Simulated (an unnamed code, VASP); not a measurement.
# SiC: VASP beside the unnamed code

File POSCAR:

```
SiC
1.0
    2.6201228660      0.0000000000      0.0000000000
    0.0000000000      2.6201228660      0.0000000000
    0.0000000000      0.0000000000      2.6201228660
Si C
1 1
Direct
    0.0000000000      0.0000000000      0.0000000000
    0.5000000000      0.5000000000      0.5000000000
```

INCAR.step1

```
PREC = Accurate
ENCUT = 660
ISMEAR = -1
SIGMA = 0.001
LREAL = F
LASPH = T
NELM = 120
NBANDS = 11
GGA = PE
ALGO = Normal
EDIFF = 1E-5
LWAVE = T
LCHARG = F
GGA_COMPAT = F
```

INCAR.step2

```
PREC = Accurate
ENCUT = 660
EDIFF = 1E-6
ISMEAR = -1
SIGMA = 0.001
LREAL = F
LASPH = T
NELM = 120
ALGO = Normal
ISIF = 2
LWAVE = F
LCHARG = F
METAGGA = R2SCAN
LMIXTAU = T
NBANDS = 11
ISTART = 1
GGA_COMPAT = F
```

Contents of KPOINTS:

```
regular mesh
0
Gamma
  6 6 6
```

Input for the unnamed code:

```yaml
crystal:
  lattice:
    - [2.620122866, 0.0, 0.0]
    - [0.0, 2.620122866, 0.0]
    - [0.0, 0.0, 2.620122866]
  atoms:
    - { symbol: Si, position: [0.0, 0.0, 0.0] }
    - { symbol: C, position: [0.5, 0.5, 0.5] }
kpoints:
  mp_grid: { grid: [6, 6, 6] }
hamiltonian:
  xc: r2scan
scf:
  occupations: { method: fermi_dirac, width: 0.001 }
  n_extra_bands: 4
output:
  forces: true
  stress: true
  eigenvalues: true
```

Alike in both runs: task single point; functional r2SCAN; k mesh 6 × 6 × 6; occupations fermi-dirac, width 0.001 eV; no spin polarisation.

|  | VASP | unnamed code |
| --- | --- | --- |
| version | VASP 6.6.1 | unnamed code |
| potentials or method | VASP PAW PBE potentials, release 64 (Si, C) | plane waves |
| plane-wave cutoff (eV) | 660 | 500 |
| valence electrons in the cell | 8 | 8 |

```tsv
	VASP	unnamed code	unnamed code less VASP
pressure (GPa)	-0.3	-0.4	-0.09
```

VASP's potentials were made for PBE, not for r2SCAN.

The k mesh is coarse, so the values compare programs but aren't converged.

Cost of the runs:

|  | VASP | unnamed code |
| --- | --- | --- |
| wall time | not given | 3.7 s |
| run on | 1 core | 4 threads |
| processor | Intel Xeon 8259CL | not recorded |
| launch command | `mpirun -np 1 vasp_std > vasp.out` | `dft run input.yaml --threads 4 --pin off --max-ram 3686MiB --backend cpu --events-out ev --progress --plain --runs-dir out` |

Each run was timed once on a shared host, so it is rough. A run may also have computed things that aren't shown. The unnamed code was a development build.
